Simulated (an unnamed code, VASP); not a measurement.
# One calculation of Eu2O3, two programs

The input INCAR:

```
PREC     = Accurate       # precision mode
ENCUT    = 520            # plane-wave cutoff, eV
EDIFF    = 1E-6           # SCF threshold, eV
ISMEAR   = 0              # smearing method
SIGMA    = 0.2            # smearing width, eV
LREAL    = F              # projectors in reciprocal space
LASPH    = T              # aspherical terms in the spheres
NELM     = 150            # most SCF steps
ALGO     = Normal         # electronic algorithm
ISIF     = 2              # what is computed and relaxed
LWAVE    = F              # write WAVECAR
LCHARG   = F              # write CHGCAR
ISPIN    = 2              # spin polarisation
MAGMOM   = 4.9 4.9 0 0 0  # initial moments
LORBIT   = 11             # projections on sites
LMAXMIX  = 6              # l up to which the mixer works
GGA      = CA             # functional
NBANDS   = 38             # bands
```

Contents of KPOINTS:

```
Automatic mesh
0
Gamma
  7 7 4
```

The input POSCAR:

```
Eu2O3
1.0
    3.7883000000      0.0000000000      0.0000000000
   -1.8941500000      3.2807640372      0.0000000000
    0.0000000000      0.0000000000      5.8208370000
Eu O
2 3
Direct
    0.6666670000      0.3333330000      0.7575560000
    0.3333330000      0.6666670000      0.2424440000
    0.0000000000      0.0000000000      0.0000000000
    0.6666670000      0.3333330000      0.3488960000
    0.3333330000      0.6666670000      0.6511040000
```

Input for the unnamed code:

```yaml
crystal:
  lattice:
    - [3.7883, 0.0, 0.0]
    - [-1.8941499999999991, 3.2807640371565894, 0.0]
    - [0.0, 0.0, 5.820837]
  atoms:
    - { symbol: Eu, position: [0.6666669999999999, 0.333333, 0.7575560000000001] }
    - { symbol: Eu, position: [0.333333, 0.666667, 0.24244400000000002] }
    - { symbol: O, position: [0.0, 0.0, 0.0] }
    - { symbol: O, position: [0.6666669999999999, 0.333333, 0.348896] }
    - { symbol: O, position: [0.333333, 0.666667, 0.651104] }
basis:
  ecutwfc: 435.382179935808
kpoints:
  mp_grid:
    grid: [7, 7, 4]
hamiltonian:
  xc: lda
  pseudopotentials:
    kind: paw
magnetization:
  spin_polarized: true
  per_species:
    Eu: 4.9
scf:
  occupations:
    method: gaussian
    width: 0.2
```

Alike in both runs: task single point; functional LDA; k mesh 7 × 7 × 4; occupations gaussian, width 0.2 eV; collinear spin.

|  | VASP | unnamed code |
| --- | --- | --- |
| version | VASP 6.6.1 | unnamed code |
| potentials or method | VASP PAW PBE potentials, release 64 (Eu, O), cutoff 520 eV | plane waves, PAW |
| valence electrons in the cell | 52 | 52 |

|  | VASP | unnamed code | unnamed code less VASP |
| --- | --- | --- | --- |
| net moment per atom (μB) | 2.40 | 2.40 | 0.000 |
| size of the moment on the site where the two differ most (μB) | 6.05 | 5.97 | -0.081 |

VASP's potentials were made for PBE, not for LDA. LDA's correlation is that of Perdew and Zunger in VASP and of Perdew and Wang (1992) in the unnamed code. Site moments also hang on the region over which each program counts them. The unnamed code's warnings: given moment on shells, structure snapped to symmetry.

Neither program's run includes spin-orbit coupling.

Time and hardware:

|  | unnamed code | VASP |
| --- | --- | --- |
| wall time | 14 s | not given |
| run on | 1 thread | 1 core |
| processor | Arm Neoverse V2 | Intel Xeon 6975P-C (Granite Rapids) |
| launch command | not recorded | `mpirun -np 1 vasp_std > vasp.out` |

Each time is that of a single run on a host shared with other jobs, which can slow it. A time includes anything else that the run computed. The unnamed code was a development build. These times show the scale of the cost.
